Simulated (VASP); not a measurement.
# Ni (P6_3/mmc) in VASP: single point with PBE

Aim: the single point of Ni with PBE.

Program: VASP 6.6.1. These are calculated values, not measurements. Logs are shortened: lines on timing, memory, paths and dates and some standing lists are left out, and cuts for length are marked.

### Step 1. The cell of the first run

It takes space group P6_3/mmc (No. 194, hexagonal). Conventional cell: a = 2.486 Å, b = 2.486 Å, c = 8.150 Å, α = 90.00°, β = 90.00°, γ = 120.00°. Within 3.3 Å of Ni (site symmetry -3m) lie 12 Ni at 2.49 Å. Within 3.3 Å of Ni (site symmetry -6m2) lie 12 Ni at 2.49 Å.

This isn't the form of Ni at room conditions, which is fcc.

### Step 2. Single point, PBE, collinear spin, ferromagnetic start

File INCAR:

```
PREC = Accurate
ENCUT = 520
EDIFF = 1E-6
ISMEAR = 0
SIGMA = 0.1
LREAL = F
LASPH = T
NELM = 150
ALGO = Fast
ISIF = 2
LWAVE = F
LCHARG = T
ISPIN = 2
MAGMOM = 0.73 0.75 0.73 0.75
LORBIT = 11
LMAXMIX = 4
GGA = PE
LELF = T
LVHAR = T
NBANDS = 32
```

File KPOINTS:

```
Automatic mesh
0
Gamma
  21 21 6
```

File POSCAR:

```
Ni
1.0
    2.4862897771      0.0000000000      0.0000000000
   -1.2431448885      2.1531901081      0.0000000000
    0.0000000000      0.0000000000      8.1504835950
Ni
4
Direct
    0.0000000000      0.0000000000      0.0000000000
    0.3333333333      0.6666666667      0.2500000000
    0.0000000000      0.0000000000      0.5000000000
    0.6666666667      0.3333333333      0.7500000000
```

Potentials or basis: VASP PAW PBE potentials, release 64 (Ni).

Run with:

```sh
$ cat potpaw_PBE.64/Ni/POTCAR > POTCAR
$ mpirun -np 1 vasp_std > vasp.out
```

OUTCAR:

```text
PREC = Accurate
   ENCUT = 520
   EDIFF = 1E-6
   ISMEAR = 0
   LREAL = F
   LASPH = T
   NELM = 150
   ISIF = 2
   ISPIN = 2
   LORBIT = 11
   GGA = PE

 ion  position               nearest neighbor table
   1  0.000  0.000  0.000-   2 2.49   4 2.49   2 2.49   4 2.49   4 2.49   2 2.49
   2  0.333  0.667  0.250-   1 2.49   3 2.49   1 2.49   3 2.49   1 2.49   3 2.49
   3  0.000  0.000  0.500-   2 2.49   4 2.49   2 2.49   4 2.49   4 2.49   2 2.49
   4  0.667  0.333  0.750-   1 2.49   3 2.49   1 2.49   3 2.49   1 2.49   3 2.49

  LATTYP: Found a hexagonal cell.
 ALAT       =     2.4862897771
 C/A-ratio  =     3.2781712213

  Lattice vectors:

 A1 = (   2.4862897771,   0.0000000000,   0.0000000000)
 A2 = (  -1.2431448885,   2.1531901081,   0.0000000000)
 A3 = (   0.0000000000,   0.0000000000,   8.1504835950)

Analysis of symmetry for initial positions (statically):
=====================================================================
 Subroutine PRICEL returns:
 Original cell was already a primitive cell.

 Routine SETGRP: Setting up the symmetry group for a
 hexagonal supercell.

 Subroutine GETGRP returns: Found 24 space group operations
 (whereof 12 operations were pure point group operations)
 out of a pool of 24 trial point group operations.

The static configuration has the point symmetry D_3d.
 The point group associated with its full space group is D_6h.

Analysis of symmetry for dynamics (positions and initial velocities):
=====================================================================
 Subroutine PRICEL returns:
 Original cell was already a primitive cell.

 Routine SETGRP: Setting up the symmetry group for a
 hexagonal supercell.

 Subroutine GETGRP returns: Found 24 space group operations
 (whereof 12 operations were pure point group operations)
 out of a pool of 24 trial point group operations.

The dynamic configuration has the point symmetry D_3d.
 The point group associated with its full space group is D_6h.

Analysis of structural, dynamic, and magnetic symmetry:
=====================================================================
 Subroutine PRICEL returns:
 Original cell was already a primitive cell.

 Routine SETGRP: Setting up the symmetry group for a
 hexagonal supercell.

 Subroutine GETGRP returns: Found 24 space group operations
 (whereof 12 operations were pure point group operations)
 out of a pool of 24 trial point group operations.

The overall configuration has the point symmetry D_3d.
 The point group associated with its full space group is D_6h.

 Subroutine INISYM returns: Found 24 space group operations
 (whereof 12 operations are pure point group operations),
 and found     1 'primitive' translations

----------------------------------------------------------------------------------------

                                     Primitive cell

  volume of cell :      43.6332

  direct lattice vectors                    reciprocal lattice vectors
     2.486289777  0.000000000  0.000000000     0.402205732  0.232213588  0.000000000
    -1.243144889  2.153190108  0.000000000     0.000000000  0.464427175  0.000000000
     0.000000000  0.000000000  8.150483595     0.000000000  0.000000000  0.122692106

  length of vectors
     2.486289777  2.486289777  8.150483595     0.464427175  0.464427175  0.122692106

  position of ions in fractional coordinates (direct lattice)
     0.000000000  0.000000000  0.000000000
     0.333333333  0.666666667  0.250000000
     0.000000000  0.000000000  0.500000000
     0.666666667  0.333333333  0.750000000

  ion indices of the primitive-cell ions
   primitive index   ion index
                 1           1
                 2           2
                 3           3
                 4           4

----------------------------------------------------------------------------------------

 KPOINTS: Automatic mesh

Automatic generation of k-mesh.
 Grid dimensions read from file:
 generate k-points for:   21   21    6

 Generating k-lattice:

  Cartesian coordinates                     Fractional coordinates (reciprocal lattice)
     0.019152654  0.011057790  0.000000000     0.047619048  0.000000000  0.000000000
     0.000000000  0.022115580  0.000000000     0.000000000  0.047619048  0.000000000
     0.000000000  0.000000000  0.020448684     0.000000000  0.000000000  0.166666667

  Length of vectors
     0.022115580  0.022115580  0.020448684

  Shift w.r.t. Gamma in fractional coordinates (k-lattice)
     0.000000000  0.000000000  0.000000000

 Subroutine IBZKPT returns following result:
 ===========================================

 Found    192 irreducible k-points:

 Following reciprocal coordinates:
            Coordinates               Weight
  0.000000  0.000000  0.000000      1.000000
  0.047619  0.000000  0.000000      6.000000
  0.095238  0.000000  0.000000      6.000000
  0.142857  0.000000  0.000000      6.000000
  0.190476  0.000000  0.000000      6.000000
  0.238095  0.000000  0.000000      6.000000
[... 16 lines left out ...]
  0.142857  0.095238  0.000000     12.000000
  0.190476  0.095238  0.000000     12.000000
 [... further k-points ...]
   k-points           NKPTS =    192   k-points in BZ     NKDIM =    192   number of bands    NBANDS=     32
   number of dos      NEDOS =    301   number of ions     NIONS =      4
   total plane-waves  NPLWV =  20736
   dimension x,y,z NGX =    18 NGY =   18 NGZ =   64
   dimension x,y,z NGXF=    36 NGYF=   36 NGZF=  128
   ions per type =               4
   NGX,Y,Z   is equivalent  to a cutoff of  12.04, 12.04, 13.05 a.u.
   NGXF,Y,Z  is equivalent  to a cutoff of  24.07, 24.07, 26.11 a.u.
 SYSTEM =  unknown system
   PREC   = accura    normal or accurate (medium, high low for compatibility)
   ISTART =      0    job   : 0-new  1-cont  2-samecut
   ICHARG =      2    charge: 1-file 2-atom 10-const
   ISPIN  =      2    spin polarized calculation?
   LNONCOLLINEAR =      F non collinear calculations
   LSORBIT =      F    spin-orbit coupling
   LASPH  =      T    aspherical Exc in radial PAW
   ENCUT  =  520.0 eV  38.22 Ry    6.18 a.u.   4.62  4.62 15.15*2*pi/ulx,y,z
   NELM   =    150;   NELMIN=  2; NELMDL= -5     # of ELM steps
   EDIFF  = 0.1E-05   stopping-criterion for ELM
   LREAL  =      F    real-space projection
   EDIFFG = 0.1E-04   stopping-criterion for IOM
   NSW    =      0    number of steps for IOM
   IBRION =     -1    ionic relax: 0-MD 1-quasi-New 2-CG
   NFREE  =      0    steps in history (QN), initial steepest desc. (CG)
   ISIF   =      2    stress and relaxation
   ISYM   =      2    0-nonsym 1-usesym 2-fastsym
   POTIM  = 0.5000    time-step for ionic-motion
   TEBEG  =    0.0;   TEEND  =   0.0 temperature during run
   PSTRESS=    0.0 pullay stress
   NELECT =      40.0000    total number of electrons
   NUPDOWN=      -1.0000    fix difference up-down
   EMIN   =  10.00;   EMAX   =-10.00  energy-range for DOS
   EFERMI =   0.00;   METHOD = LEGACY
   ISMEAR =     0;   SIGMA  =   0.10  broadening in eV -4-tet -1-fermi 0-gaus
   EFERMI_NEDOS =   21; number of points for ismear=-14 and -15
   IALGO  =     68    algorithm
   IMIX   =      4    mixing-type and parameters
     AMIX     =   0.40;   BMIX     =  1.00
     AMIX_MAG =   1.60;   BMIX_MAG =  1.00
  volume/ion in A,a.u.               =      10.91        73.61
  Fermi-wavevector in a.u.,A,eV,Ry     =   1.590336  3.005300 34.411444  2.529170
  Thomas-Fermi vector in A             =   2.689047
   LORBIT       =     11    0 simple, 1 ext, 2 COOP (PROOUT), +10 PAW based schemes
   GGA     = PE    functional components
   LHFCALC =     F    Hartree Fock is set to
   AEXX    =    0.0000 exact exchange contribution
   IVDW    =     0    specifies the selected vdW correction
   LEPSILON=     F    determine dielectric tensor
   LRPA    =     F    only Hartree local field effects (RPA)
 spin polarized calculation
 RMM-DIIS sequential band-by-band and
 Gauss-broadening in eV      SIGMA  =   0.10
  energy-cutoff  :      520.00
  volume of cell :       43.63
 maximum number of plane-waves:      1194
   NGX =  9   NGY =  9   NGZ = 31

 number of electron      40.0000062 magnetization       2.5165380

 Free energy of the ion-electron system (eV)
  ---------------------------------------------------
  ext. energy  EPLUGINS =         0.00000000
  ---------------------------------------------------
  free energy    TOTEN  =       -21.85128786 eV

  energy without entropy =      -21.81265687  energy(sigma->0) =      -21.83197237

 E-fermi :   9.3517     XC(G=0): -13.2394

 val. band max:        9.3509376291   @ k =   0.4286   0.1429   0.1667
 cond. band min:       9.3517858697   @ k =   0.3333   0.1905   0.3333
 fundamental gap:      0.0008482406
 Fermi energy:         9.3517009614

 spin component 1

 k-point     1 :       0.0000    0.0000    0.0000
  band No.  band energies     occupation
      1       0.3469      1.00000
      2       2.5608      1.00000
      3       2.5659      1.00000
      4       4.5188      1.00000
      5       6.5697      1.00000
      6       6.6420      1.00000
[... 24 lines left out ...]
     31      33.8677      0.00000
     32      34.0763      0.00000

 k-point     2 :       0.0476    0.0000    0.0000
  band No.  band energies     occupation
      1       0.4259      1.00000
      2       2.6306      1.00000
      3       2.6356      1.00000
      4       4.5687      1.00000
      5       6.5244      1.00000
      6       6.6194      1.00000
[... 24 lines left out ...]
     31      32.7586      0.00000
     32      33.4608      0.00000
[... 733 lines left out ...]
     31      26.7769      0.00000
     32      28.1087      0.00000

 k-point    24 :       0.1905    0.0952    0.0000
  band No.  band energies     occupation
      1       2.4121      1.00000
      2       4.1621      1.00000
      3       4.1635      1.00000
      4       5.4827      1.00000
      5       6.0491      1.00000
      6       6.1439      1.00000
[... 24 lines left out ...]
     31      25.4524      0.00000
     32      27.2539      0.00000

 [... further k-points ...]

 spin component 2

 k-point     1 :       0.0000    0.0000    0.0000
  band No.  band energies     occupation
      1       0.3130      1.00000
      2       2.5585      1.00000
      3       2.5585      1.00000
      4       4.9420      1.00000
      5       7.2418      1.00000
      6       7.2471      1.00000
[... 24 lines left out ...]
     31      33.9605      0.00000
     32      34.0216      0.00000

 k-point     2 :       0.0476    0.0000    0.0000
  band No.  band energies     occupation
      1       0.3922      1.00000
      2       2.6286      1.00000
      3       2.6287      1.00000
      4       4.9952      1.00000
      5       7.2007      1.00000
      6       7.2258      1.00000
[... 24 lines left out ...]
     31      32.8455      0.00000
     32      33.4037      0.00000
[... 733 lines left out ...]
     31      26.8784      0.00000
     32      28.2132      0.00000

 k-point    24 :       0.1905    0.0952    0.0000
  band No.  band energies     occupation
      1       2.3943      1.00000
      2       4.2241      1.00000
      3       4.2283      1.00000
      4       6.0001      1.00000
      5       6.5362      1.00000
      6       6.7145      1.00000
[... 24 lines left out ...]
     31      25.5464      0.00000
     32      27.3446      0.00000

 [... further k-points ...]

------------------------ aborting loop because EDIFF is reached ----------------------------------------

  FORCE on cell =-STRESS in cart. coord.  units (eV):
  Direction    XX          YY          ZZ          XY          YZ          ZX
  --------------------------------------------------------------------------------------
  -------------------------------------------------------------------------------------
  Total       -0.0338845     -0.0338845     -0.0222300     -0.0000000      0.0000000      0.0000000
  in kB       -1.2442123     -1.2442123     -0.8162678     -0.0000000      0.0000000      0.0000000
  external PRESSURE =      -1.1015641 kB  Pullay stress =       0.0000000 kB

 VOLUME and BASIS-vectors are now :
 -----------------------------------------------------------------------------
  energy-cutoff  :      520.00
  volume of cell :       43.63
      direct lattice vectors                 reciprocal lattice vectors
     2.486289777  0.000000000  0.000000000     0.402205732  0.232213588  0.000000000
    -1.243144889  2.153190108  0.000000000     0.000000000  0.464427175  0.000000000
     0.000000000  0.000000000  8.150483595     0.000000000  0.000000000  0.122692106

 POSITION                                       TOTAL-FORCE (eV/Angst)
 -----------------------------------------------------------------------------------
      0.00000      0.00000      0.00000         0.000000      0.000000      0.000000
     -0.00000      1.43546      2.03762        -0.000000      0.000000     -0.000000
      0.00000      0.00000      4.07524         0.000000      0.000000      0.000000
      1.24314      0.71773      6.11286         0.000000     -0.000000     -0.000000
 -----------------------------------------------------------------------------------
    total drift:                                0.000000     -0.000000      0.000000

  FREE ENERGIE OF THE ION-ELECTRON SYSTEM (eV)
  ---------------------------------------------------
  free  energy   TOTEN  =       -21.8512878645 eV

  energy  without entropy=      -21.8126568730  energy(sigma->0) =      -21.83197237

 total charge

# of ion       s       p       d       tot
------------------------------------------
    1        0.496   0.494   8.316   9.306
    2        0.496   0.496   8.314   9.306
    3        0.496   0.494   8.316   9.306
    4        0.496   0.496   8.314   9.306
--------------------------------------------------
tot          1.984   1.980  33.259  37.223

 magnetization (x)

# of ion       s       p       d       tot
------------------------------------------
    1       -0.006  -0.025   0.665   0.635
    2       -0.006  -0.025   0.678   0.647
    3       -0.006  -0.025   0.665   0.635
    4       -0.006  -0.025   0.678   0.647
--------------------------------------------------
tot         -0.023  -0.100   2.687   2.564
```

Wall time 5 min (1 thread of Oxide Virtual Turin-like, shared host); peak memory 0.39 GiB.

Results:

- Free energy: -21.8513 eV
- Pressure: -0.1 GPa
- Net moment: 2.52 μB per cell
- Site moments: Ni +0.64, +0.65 (each value once) μB
- Valence electrons inside the program's atomic spheres: Ni 9.31
